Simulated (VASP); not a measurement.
## TePtS: single point with HSE06

The system is TePtS, a slab with vacuum.

```
Pt S Te
1.0
     3.86194    0.00000    0.00000
    -1.93097    3.34454    0.00000
     0.00000    0.00000   30.57570
Pt S Te
1 1 1
Direct
  0.33333 0.66667 0.29409
  0.66667 0.33333 0.33768
  0.66667 0.33333 0.25128
```

- Program: VASP 6.6.1
- Task: single point
- Functional: HSE06
- Potentials or basis: VASP PAW PBE potentials, release 64 (Pt, S, Te)
- Cutoff: 520 eV
- k mesh: 6 × 6 × 1
- Occupations: gaussian, width 0.01 eV
- Spin: no spin polarisation
- Dipole correction: yes
- Grid for exact exchange (PRECFOCK): Normal
- Further INCAR settings: ALGO = Normal; EDIFF = 1e-07; NBANDS = 18
- Screening parameter: 0.2079 1/Å

The largest force is 0.484 eV/Å. The band gap on the k mesh is 0.84 eV, indirect (least direct gap 1.20 eV).

Forces in eV/Å, atoms in the order of the input:
```
Pt   0.000  0.000  0.191
S    0.000  0.000 -0.484
Te   0.000  0.000  0.293
```

Levels at points of the mesh, in eV from the valence-band top:
| k point | band 8 | band 9 | band 10 | band 11 | band 12 | band 13 | band 14 | band 15 |
| --- | --- | --- | --- | --- | --- | --- | --- | --- |
| (0.00, 0.00, 0.00) | -2.71 | -0.33 | 0.00 | 0.00 | 1.76 | 1.76 | 2.74 | 3.55 |
| (0.50, 0.00, 0.00) | -3.78 | -2.96 | -2.20 | -2.17 | 2.00 | 2.14 | 3.70 | 5.51 |

Run time: 3.8 min on 1 × NVIDIA H100 80GB with 1 thread of AMD EPYC 7R13 Processor (Zen 3), on a shared host, peak memory 1.4 GiB.

Caveat: the PAW data sets were made with another functional, which shifts forces and pressure a little; spin-orbit coupling is left out, which moves the levels of the heavy elements.
